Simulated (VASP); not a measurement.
# TaIn4 (Im-3m) in VASP: single point with PBE

Aim: the single point of TaIn4 with PBE.

Everything below comes from runs of VASP 6.6.1. Logs are shortened: lines on timing, memory, paths and dates and some standing lists are left out, and cuts for length are marked.

## Step 1: The cell of the first run

It takes space group Im-3m (No. 229, cubic). Conventional cell: a = 6.568 Å, b = 6.568 Å, c = 6.568 Å, α = 90.00°, β = 90.00°, γ = 90.00°. Ta (site symmetry m-3m) has 8 In at 2.84 Å within 3.7 Å. In (site symmetry -3m) has 2 Ta at 2.84 Å and 6 In at 3.28 Å within 3.7 Å.

## Step 2: Single point, PBE

INCAR reads:

```
SYSTEM = TaIn4
PREC     = Accurate       ! precision mode
ENCUT    = 500            ! plane-wave cutoff, eV
EDIFF    = 1E-6           ! SCF threshold, eV
ISMEAR   = 0              ! smearing method
SIGMA    = 0.1            ! smearing width, eV
LREAL    = .False.        ! projectors in reciprocal space
LASPH    = .True.         ! aspherical terms in the spheres
NELM     = 120            ! most SCF steps
ALGO     = Normal         ! electronic algorithm
ISIF     = 2              ! what is computed and relaxed
LWAVE    = .False.        ! write WAVECAR
LCHARG   = .False.        ! write CHGCAR
GGA      = PE             ! functional
NBANDS   = 40             ! bands
GGA_COMPAT= .False.
```

KPOINTS reads:

```
Automatic mesh
0
Gamma
  4 4 4
  0 0 0
```

POSCAR reads:

```
TaIn4
1.0
   -3.2839144617      3.2839144617      3.2839144617
    3.2839144617     -3.2839144617      3.2839144617
    3.2839144617      3.2839144617     -3.2839144617
Ta In
1 4
Direct
    0.0000000000      0.0000000000      0.0000000000
    0.0000000000      0.5000000000      0.0000000000
    0.5000000000      0.0000000000      0.0000000000
    0.0000000000      0.0000000000      0.5000000000
    0.5000000000      0.5000000000      0.5000000000
```

Potentials or basis: VASP PAW PBE potentials, release 64 (Ta_pv, In_d).

Launch:

```sh
$ cat potpaw_PBE.64/Ta_pv/POTCAR potpaw_PBE.64/In_d/POTCAR > POTCAR
$ mpirun -np 1 vasp_std > vasp.out
```

OUTCAR:

```text
SYSTEM = TaIn4
   PREC = Accurate
   ENCUT = 500
   EDIFF = 1E-6
   ISMEAR = 0
   LREAL = .False.
   LASPH = .True.
   NELM = 120
   ISIF = 2
   GGA = PE

 ion  position               nearest neighbor table
   1  0.000  0.000  0.000-   2 2.84   3 2.84   4 2.84   5 2.84   4 2.84   2 2.84   3 2.84   5 2.84

   2  0.000  0.500  0.000-   1 2.84   1 2.84   4 3.28   5 3.28   3 3.28   4 3.28   5 3.28   3 3.28

   3  0.500  0.000  0.000-   1 2.84   1 2.84   4 3.28   5 3.28   5 3.28   2 3.28   4 3.28   2 3.28

   4  0.000  0.000  0.500-   1 2.84   1 2.84   3 3.28   5 3.28   2 3.28   2 3.28   3 3.28   5 3.28

   5  0.500  0.500  0.500-   1 2.84   1 2.84   3 3.28   4 3.28   3 3.28   2 3.28   4 3.28   2 3.28

  LATTYP: Found a body centered cubic cell.
 ALAT       =     6.5678289234

  Lattice vectors:

 A1 = (  -3.2839144617,   3.2839144617,   3.2839144617)
 A2 = (   3.2839144617,  -3.2839144617,   3.2839144617)
 A3 = (   3.2839144617,   3.2839144617,  -3.2839144617)

Analysis of symmetry for initial positions (statically):
=====================================================================
 Subroutine PRICEL returns:
 Original cell was already a primitive cell.

 Routine SETGRP: Setting up the symmetry group for a
 body centered cubic supercell.

 Subroutine GETGRP returns: Found 48 space group operations
 (whereof 48 operations were pure point group operations)
 out of a pool of 48 trial point group operations.

The static configuration has the point symmetry O_h .

Analysis of symmetry for dynamics (positions and initial velocities):
=====================================================================
 Subroutine PRICEL returns:
 Original cell was already a primitive cell.

 Routine SETGRP: Setting up the symmetry group for a
 body centered cubic supercell.

 Subroutine GETGRP returns: Found 48 space group operations
 (whereof 48 operations were pure point group operations)
 out of a pool of 48 trial point group operations.

The dynamic configuration has the point symmetry O_h .

 Subroutine INISYM returns: Found 48 space group operations
 (whereof 48 operations are pure point group operations),
 and found     1 'primitive' translations

----------------------------------------------------------------------------------------

                                     Primitive cell

  volume of cell :     141.6562

  direct lattice vectors                    reciprocal lattice vectors
    -3.283914462  3.283914462  3.283914462     0.000000000  0.152257315  0.152257315
     3.283914462 -3.283914462  3.283914462     0.152257315  0.000000000  0.152257315
     3.283914462  3.283914462 -3.283914462     0.152257315  0.152257315  0.000000000

  length of vectors
     5.687906695  5.687906695  5.687906695     0.215324360  0.215324360  0.215324360

  position of ions in fractional coordinates (direct lattice)
     0.000000000  0.000000000  0.000000000
     0.000000000  0.500000000  0.000000000
     0.500000000  0.000000000  0.000000000
     0.000000000  0.000000000  0.500000000
     0.500000000  0.500000000  0.500000000

  ion indices of the primitive-cell ions
   primitive index   ion index
                 1           1
                 2           2
                 3           3
                 4           4
                 5           5

----------------------------------------------------------------------------------------

 KPOINTS: Automatic mesh

Automatic generation of k-mesh.
 Grid dimensions read from file:
 generate k-points for:    4    4    4

 Generating k-lattice:

  Cartesian coordinates                     Fractional coordinates (reciprocal lattice)
     0.000000000  0.038064329  0.038064329     0.250000000  0.000000000  0.000000000
     0.038064329  0.000000000  0.038064329     0.000000000  0.250000000  0.000000000
     0.038064329  0.038064329  0.000000000     0.000000000  0.000000000  0.250000000

  Length of vectors
     0.053831090  0.053831090  0.053831090

  Shift w.r.t. Gamma in fractional coordinates (k-lattice)
     0.000000000  0.000000000  0.000000000

 Subroutine IBZKPT returns following result:
 ===========================================

 Found      8 irreducible k-points:

 Following reciprocal coordinates:
            Coordinates               Weight
  0.000000  0.000000  0.000000      1.000000
  0.250000  0.000000  0.000000     12.000000
  0.500000  0.000000  0.000000      6.000000
  0.250000  0.250000  0.000000     24.000000
  0.250000  0.250000  0.250000      2.000000
 -0.250000  0.250000  0.250000      6.000000
  0.500000  0.500000  0.250000     12.000000
  0.500000  0.500000  0.500000      1.000000
   k-points           NKPTS =      8   k-points in BZ     NKDIM =      8   number of bands    NBANDS=     40
   number of dos      NEDOS =    301   number of ions     NIONS =      5
   total plane-waves  NPLWV =  74088
   dimension x,y,z NGX =    42 NGY =   42 NGZ =   42
   dimension x,y,z NGXF=    84 NGYF=   84 NGZF=   84
   ions per type =               1   4
   NGX,Y,Z   is equivalent  to a cutoff of  12.28, 12.28, 12.28 a.u.
   NGXF,Y,Z  is equivalent  to a cutoff of  24.55, 24.55, 24.55 a.u.
 SYSTEM =  TaIn4
   PREC   = accura    normal or accurate (medium, high low for compatibility)
   ISTART =      0    job   : 0-new  1-cont  2-samecut
   ICHARG =      2    charge: 1-file 2-atom 10-const
   ISPIN  =      1    spin polarized calculation?
   LNONCOLLINEAR =      F non collinear calculations
   LSORBIT =      F    spin-orbit coupling
   LASPH  =      T    aspherical Exc in radial PAW
   ENCUT  =  500.0 eV  36.75 Ry    6.06 a.u.  10.37 10.37 10.37*2*pi/ulx,y,z
   NELM   =    120;   NELMIN=  2; NELMDL= -5     # of ELM steps
   EDIFF  = 0.1E-05   stopping-criterion for ELM
   LREAL  =      F    real-space projection
[... 7 lines left out ...]
   TEBEG  =    0.0;   TEEND  =   0.0 temperature during run
   PSTRESS=    0.0 pullay stress
   NELECT =      63.0000    total number of electrons
   NUPDOWN=      -1.0000    fix difference up-down
   EMIN   =  10.00;   EMAX   =-10.00  energy-range for DOS
   EFERMI =   0.00;   METHOD = LEGACY
   ISMEAR =     0;   SIGMA  =   0.10  broadening in eV -4-tet -1-fermi 0-gaus
   EFERMI_NEDOS =   21; number of points for ismear=-14 and -15
   IALGO  =     38    algorithm
   IMIX   =      4    mixing-type and parameters
     AMIX     =   0.40;   BMIX     =  1.00
     AMIX_MAG =   1.60;   BMIX_MAG =  1.00
  volume/ion in A,a.u.               =      28.33       191.19
  Fermi-wavevector in a.u.,A,eV,Ry     =   1.249616  2.361431 21.246037  1.561540
  Thomas-Fermi vector in A             =   2.383648
   LORBIT       =      0    0 simple, 1 ext, 2 COOP (PROOUT), +10 PAW based schemes
   GGA     = PE    functional components
   LHFCALC =     F    Hartree Fock is set to
   AEXX    =    0.0000 exact exchange contribution
   IVDW    =     0    specifies the selected vdW correction
   LEPSILON=     F    determine dielectric tensor
   LRPA    =     F    only Hartree local field effects (RPA)
 non-spin polarized calculation
 Gauss-broadening in eV      SIGMA  =   0.10
  energy-cutoff  :      500.00
  volume of cell :      141.66
 maximum number of plane-waves:      3624
 NGX is ok and might be reduce to    42

 number of electron      63.0000000 magnetization

 Free energy of the ion-electron system (eV)
  ---------------------------------------------------
  ext. energy  EPLUGINS =         0.00000000
  ---------------------------------------------------
  free energy    TOTEN  =       -21.25047899 eV

  energy without entropy =      -21.21963279  energy(sigma->0) =      -21.23505589

 E-fermi :   5.1180     XC(G=0):  -9.7389

 val. band max:        5.1108460631   @ k =  -0.2500   0.2500   0.2500
 cond. band min:       5.1388890330   @ k =   0.0000   0.0000   0.0000
 fundamental gap:      0.0280429699
 Fermi energy:         5.1180447651

 k-point     1 :       0.0000    0.0000    0.0000
  band No.  band energies     occupation
      1     -28.8085      2.00000
      2     -28.8085      2.00000
      3     -28.8085      2.00000
      4      -8.9636      2.00000
      5      -8.9636      2.00000
      6      -8.8805      2.00000
[... 32 lines left out ...]
     39       9.0882      0.00000
     40      10.3756      0.00000

 k-point     2 :       0.2500    0.0000    0.0000
  band No.  band energies     occupation
      1     -28.8111      2.00000
      2     -28.8098      2.00000
      3     -28.8086      2.00000
      4      -8.9342      2.00000
      5      -8.8968      2.00000
      6      -8.8336      2.00000
[... 32 lines left out ...]
     39       9.6514      0.00000
     40       9.7716      0.00000

 k-point     3 :       0.5000    0.0000    0.0000
  band No.  band energies     occupation
      1     -28.8138      2.00000
      2     -28.8112      2.00000
      3     -28.8086      2.00000
      4      -8.8699      2.00000
      5      -8.8693      2.00000
      6      -8.7833      2.00000
[... 32 lines left out ...]
     39       9.7432      0.00000
     40       9.9346      0.00000

 k-point     4 :       0.2500    0.2500    0.0000
  band No.  band energies     occupation
      1     -28.8130      2.00000
      2     -28.8112      2.00000
      3     -28.8094      2.00000
      4      -8.8775      2.00000
      5      -8.8120      2.00000
      6      -8.8007      2.00000
[... 32 lines left out ...]
     39       9.8377      0.00000
     40      10.4942      0.00000

 k-point     5 :       0.2500    0.2500    0.2500
  band No.  band energies     occupation
      1     -28.8112      2.00000
      2     -28.8112      2.00000
      3     -28.8112      2.00000
      4      -8.7375      2.00000
      5      -8.7375      2.00000
      6      -8.7375      2.00000
[... 32 lines left out ...]
     39       8.5627      0.00000
     40      10.3744      0.00000

 k-point     6 :      -0.2500    0.2500    0.2500
  band No.  band energies     occupation
      1     -28.8112      2.00000
      2     -28.8112      2.00000
      3     -28.8112      2.00000
      4      -8.9454      2.00000
      5      -8.8490      2.00000
      6      -8.8394      2.00000
[... 32 lines left out ...]
     39      10.4118      0.00000
     40      10.4118      0.00000

 k-point     7 :       0.5000    0.5000    0.2500
  band No.  band energies     occupation
      1     -28.8138      2.00000
      2     -28.8126      2.00000
      3     -28.8113      2.00000
      4      -8.9021      2.00000
      5      -8.9016      2.00000
      6      -8.8606      2.00000
[... 32 lines left out ...]
     39      11.1856      0.00000
     40      11.4415      0.00000

 k-point     8 :       0.5000    0.5000    0.5000
  band No.  band energies     occupation
      1     -28.8139      2.00000
      2     -28.8139      2.00000
      3     -28.8139      2.00000
      4      -8.9280      2.00000
      5      -8.9280      2.00000
      6      -8.9280      2.00000
[... 32 lines left out ...]
     39      11.6769      0.00000
     40      11.6769      0.00000

------------------------ aborting loop because EDIFF is reached ----------------------------------------

  FORCE on cell =-STRESS in cart. coord.  units (eV):
  Direction    XX          YY          ZZ          XY          YZ          ZX
  --------------------------------------------------------------------------------------
  -------------------------------------------------------------------------------------
  Total       -0.1586430     -0.1586430     -0.1586430      0.0000000     -0.0000000      0.0000000
  in kB       -1.7943036     -1.7943036     -1.7943036      0.0000000     -0.0000000      0.0000000
  external PRESSURE =      -1.7943036 kB  Pullay stress =       0.0000000 kB

 VOLUME and BASIS-vectors are now :
 -----------------------------------------------------------------------------
  energy-cutoff  :      500.00
  volume of cell :      141.66
      direct lattice vectors                 reciprocal lattice vectors
    -3.283914462  3.283914462  3.283914462     0.000000000  0.152257315  0.152257315
     3.283914462 -3.283914462  3.283914462     0.152257315  0.000000000  0.152257315
     3.283914462  3.283914462 -3.283914462     0.152257315  0.152257315  0.000000000

 POSITION                                       TOTAL-FORCE (eV/Angst)
 -----------------------------------------------------------------------------------
      0.00000      0.00000      0.00000        -0.000000      0.000000     -0.000000
      1.64196     -1.64196      1.64196         0.000000     -0.000000      0.000000
     -1.64196      1.64196      1.64196         0.000000      0.000000     -0.000000
      1.64196      1.64196     -1.64196        -0.000000      0.000000      0.000000
      1.64196      1.64196      1.64196         0.000000     -0.000000      0.000000
 -----------------------------------------------------------------------------------
    total drift:                               -0.000000     -0.000000      0.000000

  FREE ENERGIE OF THE ION-ELECTRON SYSTEM (eV)
  ---------------------------------------------------
  free  energy   TOTEN  =       -21.2504789949 eV

  energy  without entropy=      -21.2196327914  energy(sigma->0) =      -21.23505589
```

It took 51 s on 1 thread of Intel Xeon (Emerald Rapids), shared host; peak memory 0.26 GiB.

What came out:

```yaml
Free_energy: -21.2505 eV
Pressure: -0.2 GPa
Band_gap_on_the_k_mesh: zero (an odd number of electrons rules out a gap without spin polarisation)
```

Caveat: spin-orbit coupling is left out, which moves the levels of the heavy elements.

The gap in the log of VASP goes by the Fermi energy; the results here count the filled bands.